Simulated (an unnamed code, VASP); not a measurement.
# Cd in VASP and in the unnamed code

```
Cd
1.0
     2.80287    0.00000    0.00000
    -1.40143    2.42736    0.00000
     0.00000    0.00000    5.48382
Cd
2
Cartesian
  0.0000 1.6182 1.3710
  1.4014 0.8091 4.1129
```

Alike in both runs: task single point; functional LDA; k mesh 21 × 21 × 9; occupations fermi-dirac, width 0.1 eV; no spin polarisation.

```csv
,VASP,unnamed code
version,VASP 6.6.1,unnamed code
potentials or method,"VASP PAW LDA potentials, release 64 (Cd)","plane waves (420 eV) with PAW, scalar-relativistic"
plane-wave cutoff (eV),520,420
valence electrons in the cell,24,40
```

|  | VASP | unnamed code | unnamed code less VASP |
| --- | --- | --- | --- |
| pressure (GPa) | 8.9 | 7.8 | -1.07 |
| traceless stress, the component that is largest in VASP (GPa) | -4.59 | -4.05 | +0.547 |

The unnamed code warns that its potentials were made for another functional, while VASP's fit it. LDA's correlation is that of Perdew and Zunger in VASP and of Perdew and Wang (1992) in the unnamed code. VASP's potentials hold 24 valence electrons a cell and the unnamed code's 40, so a difference there can come from the potentials and not from the codes.
